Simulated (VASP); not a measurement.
A run of VASP 6.6.1 is set up as follows.

Contents of INCAR:

```
SYSTEM = YbN
  PREC = Accurate
  ENCUT = 520
  EDIFF = 1E-7
  ISMEAR = 0
  SIGMA = 0.05
  LREAL = .FALSE.
  LASPH = .TRUE.
  NELM = 150
  ALGO = Normal
  ISIF = 2
  LWAVE = .FALSE.
  LCHARG = .FALSE.
  ISPIN = 2
  MAGMOM = 1 -1 0 0
  LORBIT = 11
  LMAXMIX = 6
  LDAU = .TRUE.
  LDAUTYPE = 2
  LDAUL = 3 -1
  LDAUU = 6 0
  LDAUJ = 0 0
  LDAUPRINT = 1
  GGA = PE
  NBANDS = 41
```

File KPOINTS:

```
regular mesh
0
G
  8 8 4
  0 0 0
```

File POSCAR:

```
YbN
1.0
    0.0000000000      2.5811819695      2.5811819695
    2.5811819695      0.0000000000      2.5811819695
    5.1623639390      5.1623639390      0.0000000000
Yb N
2 2
Direct
    0.0000000000      0.0000000000      0.0000000000
    0.0000000000      0.0000000000      0.5000000000
    0.2500000000      0.2500000000      0.1250000000
    0.2500000000      0.2500000000      0.6250000000
```

Potentials or basis: VASP PAW PBE potentials, release 64 (Yb, N).

The run is started by

```sh
$ cat potpaw_PBE.64/Yb/POTCAR potpaw_PBE.64/N/POTCAR > POTCAR
$ mpirun -np 1 vasp_std > vasp.out
```

Q: Predict the site moments.

A: Yb +0.95, -0.95; N +0.02, -0.02 μB.

Q: Predict the pressure.

A: -1.8 GPa.

Eigenvalues of the final occupation matrices:
```csv
site,spin,trace,eigenvalues
site 1 f,1,7.03,1.00 1.00 1.00 1.00 1.00 1.01 1.01
site 1 f,2,6.08,0.06 1.00 1.00 1.00 1.00 1.00 1.01
site 2 f,1,6.08,0.06 1.00 1.00 1.00 1.00 1.00 1.01
site 2 f,2,7.03,1.00 1.00 1.00 1.00 1.00 1.01 1.01
```

Caveat: spin-orbit coupling is left out, which moves the levels of the heavy elements. The state reached can hang on the start; a lower one may exist.

Cost: the PBE+U single point behind this (4 atoms in its input) needed 11 min on one MPI rank of Intel Xeon 6975P-C (Granite Rapids). The host was shared with other jobs, which can slow a run.
